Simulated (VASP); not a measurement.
Set up this calculation in VASP 6.6.1, as the native input.

* Task: single point
* Functional: PBE
* Dispersion: D3(BJ)
* Potentials or basis: VASP PAW PBE potentials, release 64 (O_h, H_h, C_h, N_h)
* Cutoff: 1000 eV
* k mesh: 1 × 1 × 1
* Occupations: fermi-dirac, width 0.05 eV
* Spin: no spin polarisation
* Dipole correction: no
* Further INCAR settings: LREAL = Auto; ALGO = Normal; EDIFF = 1e-06; NBANDS = 39

The structure of H11C2NO4 lies in POSCAR:

```
H11C2NO4
1.0
    5.9154820000      0.0000000000      0.0000000000
    0.0000000000      5.9154820000      0.0000000000
    0.0000000000      0.0000000000      5.9154820000
O H C N
4 11 2 1
Direct
    0.8733354273      0.9666667906      0.3536144646
    0.0958332728      0.6905777078      0.9739696613
    0.3592099511      0.0701887014      0.9074154904
    0.7320958799      0.3523127955      0.8093507849
    0.9042204845      0.8714082808      0.2177506415
    1.0138649733      1.0570905296      0.3654478198
    0.2223149356      0.7980414783      0.9832842024
    0.1008878059      0.6413002356      0.8188174691
    0.3277332261      0.1579245783      0.7725997645
    0.5151228590      0.1286792860      0.9153776480
    0.8169579419      0.4543163178      0.9021411949
    0.8496180024      0.3190441624      0.6967141477
    0.4899347171      0.4271334103      0.1094247265
    0.4894951924      0.6662517103      0.2927572090
    0.6777469697      0.4081324227      0.3513999366
    0.5172359581      0.4759544531      0.2825974282
    0.3219855964      0.3785321298      0.4076928981
    0.1810503354      0.3103043843      0.5255700212
```

The input as run:

INCAR

```
ALGO = Normal
EDIFF = 1E-6
ENCUT = 1000
GGA = PE
GGA_COMPAT = False
ISIF = 2
ISMEAR = -1
IVDW = 12
LASPH = True
LCHARG = False
LREAL = Auto
LWAVE = False
NBANDS = 39
NELM = 120
PREC = Accurate
SIGMA = 0.05
```

KPOINTS

```
k-points
0
Gamma
  1 1 1
```

Potentials or basis: VASP PAW PBE potentials, release 64 (O_h, H_h, C_h, N_h).

Launch:

```bash
$ cat potpaw_PBE.64/O_h/POTCAR potpaw_PBE.64/H_h/POTCAR potpaw_PBE.64/C_h/POTCAR potpaw_PBE.64/N_h/POTCAR > POTCAR
$ mpirun -np 1 vasp_gam > vasp.out
```

Results of the run:

```json
{
  "Pressure": "-0.9 GPa",
  "Largest force": "2.311 eV/Å",
  "Dispersion energy per atom": "-0.037 eV"
}
```

Caveat: the k points lie up to 1.06 Å⁻¹ apart, too coarse for converged energies, forces and pressures.

It took 94 s on 1 thread of Intel(R) Xeon(R) Platinum 8259CL CPU @ 2.50GHz (Skylake/Cascade Lake), with other jobs on the host, peak memory 0.51 GiB.
